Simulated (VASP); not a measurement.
# HfTe2 in VASP: notebook

The runs below take HfTe2 through single point, with PBE+D3(BJ).

Program: VASP 6.6.1. These are calculated values, not measurements. Logs are shortened: lines on timing, memory, paths and dates and some standing lists are left out, and cuts for length are marked.

### Step 1. The cell of the first run

The cell holds a slab with vacuum, 3 atoms: a = 4.113 Å, b = 4.113 Å, c = 32.000 Å, α = 90.00°, β = 90.00°, γ = 120.00°.

### Step 2. Single point, PBE+D3(BJ)

INCAR reads:

```
SYSTEM = HfTe2
ALGO     = Normal         ! electronic algorithm
DIPOL    = 0.5 0.5 0.500
EDIFF    = 1E-6           ! SCF threshold, eV
ENCUT    = 400            ! plane-wave cutoff, eV
GGA      = PE             ! functional
GGA_COMPAT= .FALSE.      
IDIPOL   = 3            
ISIF     = 2              ! what is computed and relaxed
ISMEAR   = 0              ! smearing method
IVDW     = 12             ! dispersion correction
LASPH    = .TRUE.         ! aspherical terms in the spheres
LCHARG   = .TRUE.         ! write CHGCAR
LDIPOL   = .TRUE.       
LELF     = .TRUE.         ! ELF
LREAL    = .FALSE.        ! projectors in reciprocal space
LVACPOTAV= .TRUE.       
LVHAR    = .TRUE.       
LWAVE    = .FALSE.        ! write WAVECAR
NBANDS   = 18             ! bands
NELM     = 120            ! most SCF steps
NELMDL   = -8           
PREC     = Accurate       ! precision mode
SIGMA    = 0.1            ! smearing width, eV
```

KPOINTS reads:

```
k-points
0
G
  12 12 1
  0 0 0
```

POSCAR reads:

```
HfTe2
1.0
    4.1130000000      0.0000000000      0.0000000000
   -2.0565000000      3.5619624858      0.0000000000
    0.0000000000      0.0000000000     32.0000000000
Hf Te
1 2
Direct
    0.0000000000      0.0000000000      0.5000000000
    0.3333333333      0.6666666667      0.5619218750
    0.6666666667      0.3333333333      0.4380781250
```

Potentials or basis: VASP PAW PBE potentials, release 64 (Hf_pv, Te).

On the command line:

```console
cat potpaw_PBE.64/Hf_pv/POTCAR potpaw_PBE.64/Te/POTCAR > POTCAR
mpirun -np 1 vasp_std > vasp.out
```

OUTCAR:

```text
SYSTEM = HfTe2
   EDIFF = 1E-6
   ENCUT = 400
   GGA = PE
   ISIF = 2
   ISMEAR = 0
   IVDW = 12
   LASPH = .TRUE.
   LREAL = .FALSE.
   NELM = 120
   NELMDL = -8
   PREC = Accurate
 IVDW          = 12

 ion  position               nearest neighbor table
   1  0.000  0.000  0.500-   2 3.09   3 3.09   3 3.09   2 3.09   3 3.09   2 3.09
   2  0.333  0.667  0.562-   1 3.09   1 3.09   1 3.09
   3  0.667  0.333  0.438-   1 3.09   1 3.09   1 3.09

  LATTYP: Found a hexagonal cell.
 ALAT       =     4.1130000000
 C/A-ratio  =     7.7802090931

  Lattice vectors:

 A1 = (   4.1130000000,   0.0000000000,   0.0000000000)
 A2 = (  -2.0565000000,   3.5619624858,   0.0000000000)
 A3 = (   0.0000000000,   0.0000000000,  32.0000000000)

Analysis of symmetry for initial positions (statically):
=====================================================================
 Subroutine PRICEL returns:
 Original cell was already a primitive cell.

 Routine SETGRP: Setting up the symmetry group for a
 hexagonal supercell.

 Subroutine GETGRP returns: Found 12 space group operations
 (whereof 12 operations were pure point group operations)
 out of a pool of 24 trial point group operations.

The static configuration has the point symmetry D_3d.

Analysis of symmetry for dynamics (positions and initial velocities):
=====================================================================
 Subroutine PRICEL returns:
 Original cell was already a primitive cell.

 Routine SETGRP: Setting up the symmetry group for a
 hexagonal supercell.

 Subroutine GETGRP returns: Found 12 space group operations
 (whereof 12 operations were pure point group operations)
 out of a pool of 24 trial point group operations.

The dynamic configuration has the point symmetry D_3d.

 Subroutine INISYM returns: Found 12 space group operations
 (whereof 12 operations are pure point group operations),
 and found     1 'primitive' translations

----------------------------------------------------------------------------------------

                                     Primitive cell

  volume of cell :     468.8113

  direct lattice vectors                    reciprocal lattice vectors
     4.113000000  0.000000000  0.000000000     0.243131534  0.140372057  0.000000000
    -2.056500000  3.561962486  0.000000000     0.000000000  0.280744113  0.000000000
     0.000000000  0.000000000 32.000000000     0.000000000  0.000000000  0.031250000

  length of vectors
     4.113000000  4.113000000 32.000000000     0.280744113  0.280744113  0.031250000

  position of ions in fractional coordinates (direct lattice)
     0.000000000  0.000000000  0.500000000
     0.333333333  0.666666667  0.561921875
     0.666666667  0.333333333  0.438078125

  ion indices of the primitive-cell ions
   primitive index   ion index
                 1           1
                 2           2
                 3           3

----------------------------------------------------------------------------------------

 KPOINTS: k-points

Automatic generation of k-mesh.
 Grid dimensions read from file:
 generate k-points for:   12   12    1

 Generating k-lattice:

  Cartesian coordinates                     Fractional coordinates (reciprocal lattice)
     0.020260961  0.011697671  0.000000000     0.083333333  0.000000000  0.000000000
     0.000000000  0.023395343  0.000000000     0.000000000  0.083333333  0.000000000
     0.000000000  0.000000000  0.031250000     0.000000000  0.000000000  1.000000000

  Length of vectors
     0.023395343  0.023395343  0.031250000

  Shift w.r.t. Gamma in fractional coordinates (k-lattice)
     0.000000000  0.000000000  0.000000000

 Subroutine IBZKPT returns following result:
 ===========================================

 Found     19 irreducible k-points:

 Following reciprocal coordinates:
            Coordinates               Weight
  0.000000  0.000000  0.000000      1.000000
  0.083333  0.000000  0.000000      6.000000
  0.166667  0.000000  0.000000      6.000000
  0.250000  0.000000  0.000000      6.000000
  0.333333  0.000000  0.000000      6.000000
  0.416667  0.000000  0.000000      6.000000
[... 11 lines left out ...]
  0.333333  0.250000  0.000000     12.000000
  0.333333  0.333333  0.000000      2.000000
   k-points           NKPTS =     19   k-points in BZ     NKDIM =     19   number of bands    NBANDS=     18
   number of dos      NEDOS =    301   number of ions     NIONS =      3
   total plane-waves  NPLWV = 164640
   dimension x,y,z NGX =    28 NGY =   28 NGZ =  210
   dimension x,y,z NGXF=    56 NGYF=   56 NGZF=  420
   ions per type =               1   2
   NGX,Y,Z   is equivalent  to a cutoff of  11.32, 11.32, 10.91 a.u.
   NGXF,Y,Z  is equivalent  to a cutoff of  22.63, 22.63, 21.82 a.u.
 SYSTEM =  HfTe2
   PREC   = accura    normal or accurate (medium, high low for compatibility)
   ISTART =      0    job   : 0-new  1-cont  2-samecut
   ICHARG =      2    charge: 1-file 2-atom 10-const
   ISPIN  =      1    spin polarized calculation?
   LNONCOLLINEAR =      F non collinear calculations
   LSORBIT =      F    spin-orbit coupling
   LASPH  =      T    aspherical Exc in radial PAW
   ENCUT  =  400.0 eV  29.40 Ry    5.42 a.u.   6.71  6.71 52.18*2*pi/ulx,y,z
   NELM   =    120;   NELMIN=  2; NELMDL= -8     # of ELM steps
   EDIFF  = 0.1E-05   stopping-criterion for ELM
   LREAL  =      F    real-space projection
   EDIFFG = 0.1E-04   stopping-criterion for IOM
   NSW    =      0    number of steps for IOM
   IBRION =     -1    ionic relax: 0-MD 1-quasi-New 2-CG
   NFREE  =      0    steps in history (QN), initial steepest desc. (CG)
   ISIF   =      2    stress and relaxation
   ISYM   =      2    0-nonsym 1-usesym 2-fastsym
   POTIM  = 0.5000    time-step for ionic-motion
   TEBEG  =    0.0;   TEEND  =   0.0 temperature during run
   PSTRESS=    0.0 pullay stress
   NELECT =      22.0000    total number of electrons
   NUPDOWN=      -1.0000    fix difference up-down
   EMIN   =  10.00;   EMAX   =-10.00  energy-range for DOS
   EFERMI =   0.00;   METHOD = LEGACY
   ISMEAR =     0;   SIGMA  =   0.10  broadening in eV -4-tet -1-fermi 0-gaus
   EFERMI_NEDOS =   21; number of points for ismear=-14 and -15
   IALGO  =     38    algorithm
   IMIX   =      4    mixing-type and parameters
     AMIX     =   0.40;   BMIX     =  1.00
     AMIX_MAG =   1.60;   BMIX_MAG =  1.00
  volume/ion in A,a.u.               =     156.27      1054.56
  Fermi-wavevector in a.u.,A,eV,Ry     =   0.590495  1.115874  4.744142  0.348685
  Thomas-Fermi vector in A             =   1.638559
   LORBIT       =      0    0 simple, 1 ext, 2 COOP (PROOUT), +10 PAW based schemes
   GGA     = PE    functional components
   LHFCALC =     F    Hartree Fock is set to
   AEXX    =    0.0000 exact exchange contribution
   IVDW    =    12    specifies the selected vdW correction
   LEPSILON=     F    determine dielectric tensor
   LRPA    =     F    only Hartree local field effects (RPA)
 non-spin polarized calculation
 Gauss-broadening in eV      SIGMA  =   0.10
  energy-cutoff  :      400.00
  volume of cell :      468.81
 maximum number of plane-waves:      8567
 NGX is ok and might be reduce to    28
   NGX = 13   NGY = 13   NGZ =105

 dipolmoment           0.000000      0.000000      0.000000 electrons x Angstroem

 number of electron      22.0000003 magnetization

 dipolmoment           0.000000      0.000000     -0.000000 electrons x Angstroem

 Free energy of the ion-electron system (eV)
  ---------------------------------------------------
  ext. energy  EPLUGINS =         0.00000000
  ---------------------------------------------------
  free energy    TOTEN  =       -18.05827300 eV

  energy without entropy =      -18.05229934  energy(sigma->0) =      -18.05528617

 E-fermi :  -2.7641     XC(G=0):  -2.3532

 val. band max:       -2.7779712450   @ k =   0.0833   0.0000   0.0000
 cond. band min:      -2.7482280208   @ k =   0.4167   0.0000   0.0000
 fundamental gap:      0.0297432242
 Fermi energy:        -2.7641081067

 k-point     1 :       0.0000    0.0000    0.0000
  band No.  band energies     occupation
      1     -34.9591      2.00000
      2     -34.9591      2.00000
      3     -34.8913      2.00000
      4     -14.0124      2.00000
      5     -13.4528      2.00000
      6      -6.9355      2.00000
[... 10 lines left out ...]
     17       0.3660      0.00000
     18       1.6011      0.00000

 k-point     2 :       0.0833    0.0000    0.0000
  band No.  band energies     occupation
      1     -34.9614      2.00000
      2     -34.9596      2.00000
      3     -34.8909      2.00000
      4     -13.9593      2.00000
      5     -13.4261      2.00000
      6      -6.8637      2.00000
[... 10 lines left out ...]
     17       0.6346      0.00000
     18       1.7397      0.00000

 k-point     3 :       0.1667    0.0000    0.0000
  band No.  band energies     occupation
      1     -34.9677      2.00000
      2     -34.9612      2.00000
      3     -34.8897      2.00000
      4     -13.8078      2.00000
      5     -13.3510      2.00000
      6      -6.6659      2.00000
[... 10 lines left out ...]
     17       1.1670      0.00000
     18       1.9961      0.00000

 k-point     4 :       0.2500    0.0000    0.0000
  band No.  band energies     occupation
      1     -34.9763      2.00000
      2     -34.9633      2.00000
      3     -34.8881      2.00000
      4     -13.5837      2.00000
      5     -13.2422      2.00000
      6      -6.4352      2.00000
[... 10 lines left out ...]
     17       1.3118      0.00000
     18       2.0889      0.00000

 k-point     5 :       0.3333    0.0000    0.0000
  band No.  band energies     occupation
      1     -34.9849      2.00000
      2     -34.9654      2.00000
      3     -34.8866      2.00000
      4     -13.3366      2.00000
      5     -13.1227      2.00000
      6      -6.5240      2.00000
[... 10 lines left out ...]
     17       0.7462      0.00000
     18       1.9409      0.00000

 k-point     6 :       0.4167    0.0000    0.0000
  band No.  band energies     occupation
      1     -34.9911      2.00000
      2     -34.9670      2.00000
      3     -34.8854      2.00000
      4     -13.1464      2.00000
      5     -13.0168      2.00000
      6      -6.9102      2.00000
[... 202 lines left out ...]
 k-point    16 :       0.4167    0.1667    0.0000
  band No.  band energies     occupation
      1     -34.9906      2.00000
      2     -34.9729      2.00000
      3     -34.8847      2.00000
      4     -13.0142      2.00000
      5     -12.9435      2.00000
      6      -6.8511      2.00000
[... 10 lines left out ...]
     17       1.2945      0.00000
     18       1.9149      0.00000

 k-point    17 :       0.2500    0.2500    0.0000
  band No.  band energies     occupation
      1     -34.9870      2.00000
      2     -34.9740      2.00000
      3     -34.8850      2.00000
      4     -13.0623      2.00000
      5     -13.0004      2.00000
      6      -6.5357      2.00000
[... 10 lines left out ...]
     17       1.1673      0.00000
     18       2.5222      0.00000

 k-point    18 :       0.3333    0.2500    0.0000
  band No.  band energies     occupation
      1     -34.9873      2.00000
      2     -34.9776      2.00000
      3     -34.8845      2.00000
      4     -12.9656      2.00000
      5     -12.9397      2.00000
      6      -6.5955      2.00000
[... 10 lines left out ...]
     17       1.1014      0.00000
     18       2.4843      0.00000

 k-point    19 :       0.3333    0.3333    0.0000
  band No.  band energies     occupation
      1     -34.9832      2.00000
      2     -34.9832      2.00000
      3     -34.8842      2.00000
      4     -12.9241      2.00000
      5     -12.9241      2.00000
      6      -6.4372      2.00000
[... 10 lines left out ...]
     17       0.9541      0.00000
     18       2.9143      0.00000

------------------------ aborting loop because EDIFF is reached ----------------------------------------

 Edisp (eV)   -0.78247

 E8    (eV) :    -0.3986

  FORCE on cell =-STRESS in cart. coord.  units (eV):
  Direction    XX          YY          ZZ          XY          YZ          ZX
  --------------------------------------------------------------------------------------
  -------------------------------------------------------------------------------------
  Total      -5.36766    -5.36766    -7.92956     0.00000     0.00000     0.00000
  in kB     -18.34416   -18.34416   -27.09954     0.00000     0.00000     0.00000
  external pressure =      -21.26 kB  Pullay stress =        0.00 kB

 VOLUME and BASIS-vectors are now :
 -----------------------------------------------------------------------------
  energy-cutoff  :      400.00
  volume of cell :      468.81
      direct lattice vectors                 reciprocal lattice vectors
     4.113000000  0.000000000  0.000000000     0.243131534  0.140372057  0.000000000
    -2.056500000  3.561962486  0.000000000     0.000000000  0.280744113  0.000000000
     0.000000000  0.000000000 32.000000000     0.000000000  0.000000000  0.031250000

 POSITION                                       TOTAL-FORCE (eV/Angst)
 -----------------------------------------------------------------------------------
      0.00000      0.00000     16.00000         0.000000      0.000000      0.000000
     -0.00000      2.37464     17.98150        -0.000000      0.000000     -1.995594
      2.05650      1.18732     14.01850         0.000000      0.000000      1.995594
 -----------------------------------------------------------------------------------
    total drift:                                0.000000     -0.000000     -0.000000

  FREE ENERGIE OF THE ION-ELECTRON SYSTEM (eV)
  ---------------------------------------------------
  free  energy   TOTEN  =       -18.8407451840 eV

  energy  without entropy=      -18.8347715208  energy(sigma->0) =      -18.83775835

 vacuum level on the upper side and lower side of the slab         1.992         1.992
```

Run time: 3.7 min. Hardware: 1 thread of Intel Xeon 8481C, shared host; peak memory 0.44 GiB.

What came out:

* Free energy: -18.8407 eV
* Largest force: 1.996 eV/Å
* Band gap on the k mesh: zero (bands 11 and 12 overlap by 0.26 eV)
* Dispersion energy per atom: -0.261 eV

Forces in eV/Å, atoms in the order of the input:
```
Hf   0.000  0.000  0.000
Te   0.000  0.000 -1.996
Te   0.000  0.000  1.996
```

Caveat: spin-orbit coupling is left out, which moves the levels of the heavy elements.

(Part 1 of 2 ends here.)

The gap in the log of VASP goes by the Fermi energy; the results here count the filled bands.